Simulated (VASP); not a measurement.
# CoH3 (Fm-3m) in VASP: a series of runs

Runs on CoH3. Level: PBE. Tasks: single point, relaxation of cell and atoms.

All numbers are computed with VASP 6.6.1; they aren't measurements. Logs are shortened: lines on timing, memory, paths and dates and some standing lists are left out, and cuts for length are marked.

### 1 The cell of the first run

Symmetry: Fm-3m, No. 225, cubic system. The conventional cell has a = 4.826 Å, b = 4.826 Å, c = 4.826 Å, α = 90.00°, β = 90.00°, γ = 90.00°. Co (site symmetry m-3m) has 14 H at 2.09 to 2.41 Å within 2.8 Å. H (site symmetry -43m) has 4 Co at 2.09 Å and 10 H at 2.09 to 2.41 Å within 2.8 Å. H (site symmetry m-3m) has 8 H at 2.09 Å and 6 Co at 2.41 Å within 2.8 Å.

The cell was generated, and may not be a known phase.

### 2 Single point, PBE, collinear spin, ferromagnetic start

INCAR

```
PREC = Accurate
ENCUT = 520
EDIFF = 1E-6
ISMEAR = 0
SIGMA = 0.1
LREAL = F
LASPH = T
NELM = 150
ALGO = Normal
ISIF = 2
LWAVE = F
LCHARG = F
ISPIN = 2
MAGMOM = 3 0 0 0
LORBIT = 11
LMAXMIX = 4
GGA = PE
NBANDS = 18
```

KPOINTS

```
regular mesh
0
Gamma
  6 6 6
```

POSCAR

```
CoH3
1.0
    0.0000000000      2.4128523100      2.4128523100
    2.4128523100      0.0000000000      2.4128523100
    2.4128523100      2.4128523100      0.0000000000
Co H
1 3
Direct
    0.0000000000      0.0000000000      0.0000000000
    0.2500000000      0.2500000000      0.2500000000
    0.7500000000      0.7500000000      0.7500000000
    0.5000000000      0.5000000000      0.5000000000
```

Potentials or basis: VASP PAW PBE potentials, release 64 (Co, H).

Launch:

```console
cat potpaw_PBE.64/Co/POTCAR potpaw_PBE.64/H/POTCAR > POTCAR
mpirun -np 1 vasp_std > vasp.out
```

OUTCAR:

```text
PREC = Accurate
   ENCUT = 520
   EDIFF = 1E-6
   ISMEAR = 0
   LREAL = F
   LASPH = T
   NELM = 150
   ISIF = 2
   ISPIN = 2
   LORBIT = 11
   GGA = PE

 ion  position               nearest neighbor table
   1  0.000  0.000  0.000-
   2  0.250  0.250  0.250-
   3  0.750  0.750  0.750-
   4  0.500  0.500  0.500-

  LATTYP: Found a face centered cubic cell.
 ALAT       =     4.8257046200

  Lattice vectors:

 A1 = (   0.0000000000,   2.4128523100,   2.4128523100)
 A2 = (   2.4128523100,   0.0000000000,   2.4128523100)
 A3 = (   2.4128523100,   2.4128523100,   0.0000000000)

Analysis of symmetry for initial positions (statically):
=====================================================================
 Subroutine PRICEL returns:
 Original cell was already a primitive cell.

 Routine SETGRP: Setting up the symmetry group for a
 face centered cubic supercell.

 Subroutine GETGRP returns: Found 48 space group operations
 (whereof 48 operations were pure point group operations)
 out of a pool of 48 trial point group operations.

The static configuration has the point symmetry O_h .

Analysis of symmetry for dynamics (positions and initial velocities):
=====================================================================
 Subroutine PRICEL returns:
 Original cell was already a primitive cell.

 Routine SETGRP: Setting up the symmetry group for a
 face centered cubic supercell.

 Subroutine GETGRP returns: Found 48 space group operations
 (whereof 48 operations were pure point group operations)
 out of a pool of 48 trial point group operations.

The dynamic configuration has the point symmetry O_h .

Analysis of structural, dynamic, and magnetic symmetry:
=====================================================================
 Subroutine PRICEL returns:
 Original cell was already a primitive cell.

 Routine SETGRP: Setting up the symmetry group for a
 face centered cubic supercell.

 Subroutine GETGRP returns: Found 48 space group operations
 (whereof 48 operations were pure point group operations)
 out of a pool of 48 trial point group operations.

The overall configuration has the point symmetry O_h .

 Subroutine INISYM returns: Found 48 space group operations
 (whereof 48 operations are pure point group operations),
 and found     1 'primitive' translations

----------------------------------------------------------------------------------------

                                     Primitive cell

  volume of cell :      28.0946

  direct lattice vectors                    reciprocal lattice vectors
     0.000000000  2.412852310  2.412852310    -0.207223624  0.207223624  0.207223624
     2.412852310  0.000000000  2.412852310     0.207223624 -0.207223624  0.207223624
     2.412852310  2.412852310  0.000000000     0.207223624  0.207223624 -0.207223624

  length of vectors
     3.412288461  3.412288461  3.412288461     0.358921845  0.358921845  0.358921845

  position of ions in fractional coordinates (direct lattice)
     0.000000000  0.000000000  0.000000000
     0.250000000  0.250000000  0.250000000
     0.750000000  0.750000000  0.750000000
     0.500000000  0.500000000  0.500000000

  ion indices of the primitive-cell ions
   primitive index   ion index
                 1           1
                 2           2
                 3           3
                 4           4

----------------------------------------------------------------------------------------

 KPOINTS: regular mesh

Automatic generation of k-mesh.
 Grid dimensions read from file:
 generate k-points for:    6    6    6

 Generating k-lattice:

  Cartesian coordinates                     Fractional coordinates (reciprocal lattice)
    -0.034537271  0.034537271  0.034537271     0.166666667  0.000000000  0.000000000
     0.034537271 -0.034537271  0.034537271     0.000000000  0.166666667  0.000000000
     0.034537271  0.034537271 -0.034537271     0.000000000  0.000000000  0.166666667

  Length of vectors
     0.059820308  0.059820308  0.059820308

  Shift w.r.t. Gamma in fractional coordinates (k-lattice)
     0.000000000  0.000000000  0.000000000

 Subroutine IBZKPT returns following result:
 ===========================================

 Found     16 irreducible k-points:

 Following reciprocal coordinates:
            Coordinates               Weight
  0.000000  0.000000  0.000000      1.000000
  0.166667  0.000000  0.000000      8.000000
  0.333333  0.000000  0.000000      8.000000
  0.500000  0.000000  0.000000      4.000000
  0.166667  0.166667  0.000000      6.000000
  0.333333  0.166667  0.000000     24.000000
[... 8 lines left out ...]
 -0.333333  0.333333  0.166667     24.000000
 -0.333333  0.500000  0.166667     12.000000
   k-points           NKPTS =     16   k-points in BZ     NKDIM =     16   number of bands    NBANDS=     18
   number of dos      NEDOS =    301   number of ions     NIONS =      4
   total plane-waves  NPLWV =  21952
   dimension x,y,z NGX =    28 NGY =   28 NGZ =   28
   dimension x,y,z NGXF=    56 NGYF=   56 NGZF=   56
   ions per type =               1   3
   NGX,Y,Z   is equivalent  to a cutoff of  13.64, 13.64, 13.64 a.u.
   NGXF,Y,Z  is equivalent  to a cutoff of  27.28, 27.28, 27.28 a.u.
 SYSTEM =  unknown system
   PREC   = accura    normal or accurate (medium, high low for compatibility)
   ISTART =      0    job   : 0-new  1-cont  2-samecut
   ICHARG =      2    charge: 1-file 2-atom 10-const
   ISPIN  =      2    spin polarized calculation?
   LNONCOLLINEAR =      F non collinear calculations
   LSORBIT =      F    spin-orbit coupling
   LASPH  =      T    aspherical Exc in radial PAW
   ENCUT  =  520.0 eV  38.22 Ry    6.18 a.u.   6.34  6.34  6.34*2*pi/ulx,y,z
   NELM   =    150;   NELMIN=  2; NELMDL= -5     # of ELM steps
   EDIFF  = 0.1E-05   stopping-criterion for ELM
   LREAL  =      F    real-space projection
   EDIFFG = 0.1E-04   stopping-criterion for IOM
   NSW    =      0    number of steps for IOM
   IBRION =     -1    ionic relax: 0-MD 1-quasi-New 2-CG
   NFREE  =      0    steps in history (QN), initial steepest desc. (CG)
   ISIF   =      2    stress and relaxation
   ISYM   =      2    0-nonsym 1-usesym 2-fastsym
   POTIM  = 0.5000    time-step for ionic-motion
   TEBEG  =    0.0;   TEEND  =   0.0 temperature during run
   PSTRESS=    0.0 pullay stress
   NELECT =      12.0000    total number of electrons
   NUPDOWN=      -1.0000    fix difference up-down
   EMIN   =  10.00;   EMAX   =-10.00  energy-range for DOS
   EFERMI =   0.00;   METHOD = LEGACY
   ISMEAR =     0;   SIGMA  =   0.10  broadening in eV -4-tet -1-fermi 0-gaus
   EFERMI_NEDOS =   21; number of points for ismear=-14 and -15
   IALGO  =     38    algorithm
   IMIX   =      4    mixing-type and parameters
     AMIX     =   0.40;   BMIX     =  1.00
     AMIX_MAG =   1.60;   BMIX_MAG =  1.00
  volume/ion in A,a.u.               =       7.02        47.40
  Fermi-wavevector in a.u.,A,eV,Ry     =   1.232900  2.329843 20.681431  1.520042
  Thomas-Fermi vector in A             =   2.367652
   LORBIT       =     11    0 simple, 1 ext, 2 COOP (PROOUT), +10 PAW based schemes
   GGA     = PE    functional components
   LHFCALC =     F    Hartree Fock is set to
   AEXX    =    0.0000 exact exchange contribution
   IVDW    =     0    specifies the selected vdW correction
   LEPSILON=     F    determine dielectric tensor
   LRPA    =     F    only Hartree local field effects (RPA)
 spin polarized calculation
 Gauss-broadening in eV      SIGMA  =   0.10
  energy-cutoff  :      520.00
  volume of cell :       28.09
 maximum number of plane-waves:       769
 NGX is ok and might be reduce to    28
   NGX = 13   NGY = 13   NGZ = 13

 number of electron      12.0000004 magnetization      -0.0009033

 number of electron      12.0000004 magnetization       0.0006160

 Free energy of the ion-electron system (eV)
  ---------------------------------------------------
  ext. energy  EPLUGINS =         0.00000000
  ---------------------------------------------------
  free energy    TOTEN  =       -13.74930364 eV

  energy without entropy =      -13.74891717  energy(sigma->0) =      -13.74911040

 E-fermi :   3.9284     XC(G=0): -10.6528

 val. band max:        3.7340390766   @ k =  -0.3333   0.3333   0.0000
 cond. band min:       4.1215653949   @ k =  -0.3333   0.3333   0.1667
 fundamental gap:      0.3875263183
 Fermi energy:         3.9284244421

 spin component 1

 k-point     1 :       0.0000    0.0000    0.0000
  band No.  band energies     occupation
      1      -6.5821      1.00000
      2       2.5589      1.00000
      3       2.5589      1.00000
      4       2.5589      1.00000
      5       3.0724      1.00000
      6       3.0724      1.00000
[... 10 lines left out ...]
     17      21.1009      0.00000
     18      21.1009      0.00000
[... 297 lines left out ...]
      1      -1.0306      1.00000
      2      -0.7128      1.00000
      3      -0.4751      1.00000
      4       3.0394      1.00000
      5       3.3236      1.00000
      6       3.6794      0.99979
[... 10 lines left out ...]
     17      28.4429      0.00000
     18      29.1651      0.00000
 Fermi energy:         3.9284244421

 spin component 2

 k-point     1 :       0.0000    0.0000    0.0000
  band No.  band energies     occupation
      1      -6.5821      1.00000
      2       2.5596      1.00000
      3       2.5596      1.00000
      4       2.5596      1.00000
      5       3.0729      1.00000
      6       3.0729      1.00000
[... 10 lines left out ...]
     17      21.1010      0.00000
     18      21.1010      0.00000
[... 298 lines left out ...]
      2      -0.7128      1.00000
      3      -0.4750      1.00000
      4       3.0399      1.00000
      5       3.3244      1.00000
      6       3.6802      0.99978
[... 10 lines left out ...]
     17      28.4429      0.00000
     18      29.1652      0.00000

------------------------ aborting loop because EDIFF is reached ----------------------------------------

  FORCE on cell =-STRESS in cart. coord.  units (eV):
  Direction    XX          YY          ZZ          XY          YZ          ZX
  --------------------------------------------------------------------------------------
  -------------------------------------------------------------------------------------
  Total       -5.9223355     -5.9223355     -5.9223355      0.0000000      0.0000000     -0.0000000
  in kB     -337.7391228   -337.7391228   -337.7391228      0.0000000      0.0000000     -0.0000000
  external PRESSURE =    -337.7391228 kB  Pullay stress =       0.0000000 kB

 VOLUME and BASIS-vectors are now :
 -----------------------------------------------------------------------------
  energy-cutoff  :      520.00
  volume of cell :       28.09
      direct lattice vectors                 reciprocal lattice vectors
     0.000000000  2.412852310  2.412852310    -0.207223624  0.207223624  0.207223624
     2.412852310  0.000000000  2.412852310     0.207223624 -0.207223624  0.207223624
     2.412852310  2.412852310  0.000000000     0.207223624  0.207223624 -0.207223624

 POSITION                                       TOTAL-FORCE (eV/Angst)
 -----------------------------------------------------------------------------------
      0.00000      0.00000      0.00000        -0.000000     -0.000000      0.000000
      1.20643      1.20643      1.20643         0.000000      0.000000      0.000000
      3.61928      3.61928      3.61928        -0.000000     -0.000000     -0.000000
      2.41285      2.41285      2.41285        -0.000000     -0.000000      0.000000
 -----------------------------------------------------------------------------------
    total drift:                               -0.000000     -0.000000      0.000000

  FREE ENERGIE OF THE ION-ELECTRON SYSTEM (eV)
  ---------------------------------------------------
  free  energy   TOTEN  =       -13.7493036365 eV

  energy  without entropy=      -13.7489171725  energy(sigma->0) =      -13.74911040

 total charge

# of ion       s       p       d       tot
------------------------------------------
    1        0.205   0.233   7.381   7.820
    2        0.427   0.012   0.000   0.439
    3        0.427   0.012   0.000   0.439
    4        0.353   0.010   0.000   0.363
--------------------------------------------------
tot          1.412   0.268   7.381   9.061

 magnetization (x)

# of ion       s       p       d       tot
------------------------------------------
    1        0.000  -0.000   0.000   0.000
    2       -0.000  -0.000   0.000  -0.000
    3       -0.000  -0.000   0.000  -0.000
    4       -0.000  -0.000   0.000  -0.000
--------------------------------------------------
tot         -0.000  -0.000   0.000   0.000
```

Run time: 20 s. Hardware: 1 thread of Intel Xeon 6975P-C (Granite Rapids), shared host; peak memory 0.17 GiB.

What came out:

```yaml
Free_energy: -13.7493 eV
Pressure: -33.8 GPa
Band_gap_on_the_k_mesh: 0.39 eV
Net_moment: 0.00 μB per cell
Valence_electrons_inside_the_program's_atomic_spheres: Co 7.82; H 0.44, 0.36 (each value once)
```

Caveat: the cell stands under tension; the moments typed at the start vanished in this run.

### 3 Relaxation of cell and atoms, PBE

This run uses another cell than the first one, of 4.52 Å³/atom.

INCAR

```
PREC = Accurate
ENCUT = 600
EDIFF = 1E-7
ISMEAR = 0
SIGMA = 0.02
LREAL = False
LASPH = True
NELM = 100
ALGO = Normal
ISIF = 3
LWAVE = False
LCHARG = False
GGA = PE
IBRION = 2
NSW = 100
EDIFFG = -0.01
```

KPOINTS

```
regular mesh
0
Gamma
  12 12 12
```

POSCAR

```
CoH3
1.0
    0.0000000000      2.0825338505      2.0825338505
    2.0825338505      0.0000000000      2.0825338505
    2.0825338505      2.0825338505      0.0000000000
Co H
1 3
Direct
    0.0000000000      0.0000000000      0.0000000000
    0.2500000000      0.2500000000      0.2500000000
    0.7500000000      0.7500000000      0.7500000000
    0.5000000000      0.5000000000      0.5000000000
```

Potentials or basis: VASP PAW PBE potentials, release 64 (Co, H).

Launch:

```console
cat potpaw_PBE.64/Co/POTCAR potpaw_PBE.64/H/POTCAR > POTCAR
mpirun -np 1 vasp_std > vasp.out
```

Wall time 5.9 s (1 thread of Intel Xeon 6975P-C (Granite Rapids), shared host); peak memory 0.15 GiB.

The run converged. Its results:

```
Free energy             : -15.2801 eV
Pressure after relaxing : -0.2 GPa
Band gap on the k mesh  : zero (bands 6 and 7 overlap by 0.03 eV)
```

Final structure:
```
CELL_PARAMETERS angstrom
0.00000 2.08253 2.08253
2.08253 0.00000 2.08253
2.08253 2.08253 0.00000
ATOMIC_POSITIONS crystal
Co 0.00000 0.00000 0.00000
H 0.25000 0.25000 0.25000
H 0.75000 0.75000 0.75000
H 0.50000 0.50000 0.50000
```

Levels at points of the mesh, in eV from the Fermi level:
```csv
k point,band 3,band 4,band 5,band 6,band 7,band 8,band 9,band 10
"(0.00, 0.00, 0.00)",-2.92,-2.92,-1.89,-1.89,0.98,4.69,14.11,14.11
"(0.50, 0.00, 0.00)",-2.95,-2.95,-1.42,-1.42,0.29,1.03,11.42,12.13
"(0.50, 0.50, 0.00)",-7.10,-1.37,-1.32,-1.32,1.07,4.25,4.93,4.93
```

Caveat: the relaxation stopped at its first step, so nothing moved; the run has no spin polarisation. Spin polarisation is off, so any magnetic state and its effect on volume and gap are missing.

### 4 Single point, PBE

This run uses another cell than the first one, of 4.51 Å³/atom.

INCAR

```
  PREC = Accurate
  ENCUT = 520
  EDIFF = 1E-7
  ISMEAR = 0
  SIGMA = 0.1
  LREAL = False
  LASPH = True
  NELM = 60
  ALGO = Normal
  ISIF = 2
  LWAVE = False
  LCHARG = False
  GGA = PE
  NBANDS = 14
```

KPOINTS

```
regular mesh
0
Gamma
  20 20 20
```

POSCAR

```
CoH3
1.0
    0.0000000000      2.0823481189      2.0823481189
    2.0823481189      0.0000000000      2.0823481189
    2.0823481189      2.0823481189      0.0000000000
Co H
1 3
Direct
    0.0000000000      0.0000000000      0.0000000000
    0.2500000000      0.2500000000      0.2500000000
    0.7500000000      0.7500000000      0.7500000000
    0.5000000000      0.5000000000      0.5000000000
```

Launch:

```console
cat potpaw_PBE.64/Co/POTCAR potpaw_PBE.64/H/POTCAR > POTCAR
mpirun -np 1 vasp_std > vasp.out
```

It took 21 s on 1 thread of Intel Xeon 6975P-C (Granite Rapids), shared host; peak memory 0.19 GiB.

The run converged. Its results:

```yaml
Free_energy: -15.2784 eV
Pressure: -0.2 GPa
Band_gap_on_the_k_mesh: zero (bands 6 and 7 overlap by 0.19 eV)
```

Levels at points of the mesh, in eV from the Fermi level:
```
           k point  band 4  band 5  band 6  band 7  band 8  band 9
(0.00, 0.00, 0.00)   -2.75   -1.72   -1.72    1.14    4.86   14.28
(0.50, 0.00, 0.00)   -2.78   -1.25   -1.25    0.46    1.20   11.59
(0.50, 0.50, 0.00)   -1.20   -1.15   -1.15    1.24    4.42    5.10
```

Caveat: the run has no spin polarisation.

(Continued in part 2 of 2.)

The gap in the log of VASP goes by the Fermi energy; the results here count the filled bands.